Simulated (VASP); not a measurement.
A run of VASP 6.6.1:

File POSCAR:

```
Si
1.0
    0.0000000000      2.7220403321      2.7220403321
    2.7220403321      0.0000000000      2.7220403321
    2.7220403321      2.7220403321      0.0000000000
Si
2
Direct
    0.0000000000      0.0000000000      0.0000000000
    0.2500000000      0.2500000000      0.2500000000
```

File INCAR.step1:

```
SYSTEM = Si
PREC = Accurate ; ENCUT = 550
ISMEAR = 0 ; SIGMA = 0.01
LREAL = .False. ; LASPH = .True.
NELM = 120 ; NBANDS = 11
GGA = PE ; ALGO = Normal
EDIFF = 1E-5 ; LWAVE = .True.
LCHARG = .False. ; GGA_COMPAT = .False.
```

The input INCAR.step2:

```
SYSTEM = Si
PREC = Accurate ; ENCUT = 550
EDIFF = 1E-6 ; ISMEAR = 0
SIGMA = 0.01 ; LREAL = .False.
LASPH = .True. ; NELM = 120
ALGO = Normal ; ISIF = 2
LWAVE = .False. ; LCHARG = .True.
METAGGA = R2SCAN ; LMIXTAU = .True.
LELF = .True. ; LVHAR = .True.
NBANDS = 11 ; ISTART = 1
GGA_COMPAT = .False.
```

The input KPOINTS:

```
Automatic mesh
0
Gamma
  8 8 8
  0 0 0
```

Potentials or basis: VASP PAW PBE potentials, release 64 (Si).

Command:

```bash
$ cat potpaw_PBE.64/Si/POTCAR > POTCAR
$ cp INCAR.step1 INCAR
$ mpirun -np 1 vasp_std > vasp.out
$ cp INCAR.step2 INCAR
$ mpirun -np 1 vasp_std > vasp.out
```

Hardware: 1 thread of Intel Xeon 8481C (shared host).

Q: Estimate the wall time of this run.

A: Run time: 46 s on 1 thread of Intel Xeon 8481C, on a shared host, peak memory 0.16 GiB. Counts: k points 29.
